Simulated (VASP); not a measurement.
BAs:

```
B As
1.0
     0.00000    2.39187    2.39187
     2.39187    0.00000    2.39187
     2.39187    2.39187    0.00000
B As
1 1
Direct
  0.00000 0.00000 0.00000
  0.25000 0.25000 0.25000
```

Program: VASP 6.6.1. Alike in all runs: task single point; no spin polarisation; cell as given; smearing gaussian 0.01 eV. Hardware: 1 thread of Intel(R) Xeon(R) Platinum 8375C CPU @ 2.90GHz (Ice Lake), with other jobs on the host.

Question: Order these runs on this cell by their wall time, lowest first.
A. level r2SCAN; potentials or basis VASP PAW PBE potentials, release 64 (B, As); k mesh 6 × 6 × 6; cutoff (eV) 550
B. level LDA; potentials or basis VASP PAW LDA potentials, release 64 (B, As); k mesh 4 × 4 × 4; cutoff (eV) 500
C. level HSE06; potentials or basis VASP PAW PBE potentials, release 64 (B, As); k mesh 6 × 6 × 6; cutoff (eV) 420; grid for exact exchange (PRECFOCK) Normal; screening parameter 0.2079 1/Å
D. level PBE; potentials or basis VASP PAW PBE potentials, release 64 (B, As); k mesh 10 × 10 × 10; cutoff (eV) 500

Answer: B (2.6 s), D (10 s), A (22 s), C (290 s).

Caveats: some runs use coarse meshes.
